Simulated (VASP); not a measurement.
Wanted: the native input for a VASP 6.6.1 run.

| Property | Result |
| --- | --- |
| Task | single point |
| Functional | LDA |
| Potentials or basis | VASP PAW LDA potentials, release 64 (Si) |
| Cutoff | 500 eV |
| k mesh | 10 × 10 × 6 |
| Occupations | methfessel-paxton, width 0.15 eV |
| Spin | no spin polarisation |
| Dipole correction | no |
| Further INCAR settings | ALGO = Normal; EDIFF = 1e-06; NBANDS = 16 |

The structure of Si lies in POSCAR:

```
Si
1.0
    3.8313170000      0.0000000000      0.0000000000
   -1.9156590000      3.3180180000      0.0000000000
    0.0000000000      0.0000000000      6.2904045200
Si
4
Direct
    0.3333333333      0.6666666667      0.0630090000
    0.6666666667      0.3333333333      0.5630100000
    0.3333333333      0.6666666667      0.4369910000
    0.6666666667      0.3333333333      0.9369900000
```

This isn't the form of Si at room conditions, which is diamond.

One way to write it, as run:

INCAR

```
PREC     = Accurate       # precision mode
ENCUT    = 500            # plane-wave cutoff, eV
EDIFF    = 1E-6           # SCF threshold, eV
ISMEAR   = 1              # smearing method
SIGMA    = 0.15           # smearing width, eV
LREAL    = F              # projectors in reciprocal space
LASPH    = T              # aspherical terms in the spheres
NELM     = 120            # most SCF steps
ALGO     = Normal         # electronic algorithm
ISIF     = 2              # what is computed and relaxed
LWAVE    = F              # write WAVECAR
LCHARG   = F              # write CHGCAR
NBANDS   = 16             # bands
GGA_COMPAT= F
```

KPOINTS

```
regular mesh
0
Gamma
  10 10 6
```

Potentials or basis: VASP PAW LDA potentials, release 64 (Si).

Launch:

```bash
$ cat potpaw_LDA.64/Si/POTCAR > POTCAR
$ mpirun -np 1 vasp_std > vasp.out
```

Results of the run:

```json
{
  "Pressure": "-1.4 GPa",
  "Largest force": "0.082 eV/Å",
  "Band gap on the k mesh": "0.27 eV (least direct gap 0.87 eV)"
}
```

It took 26 s on 1 thread of Intel Xeon 8481C, with other jobs on the host, peak memory 0.18 GiB.
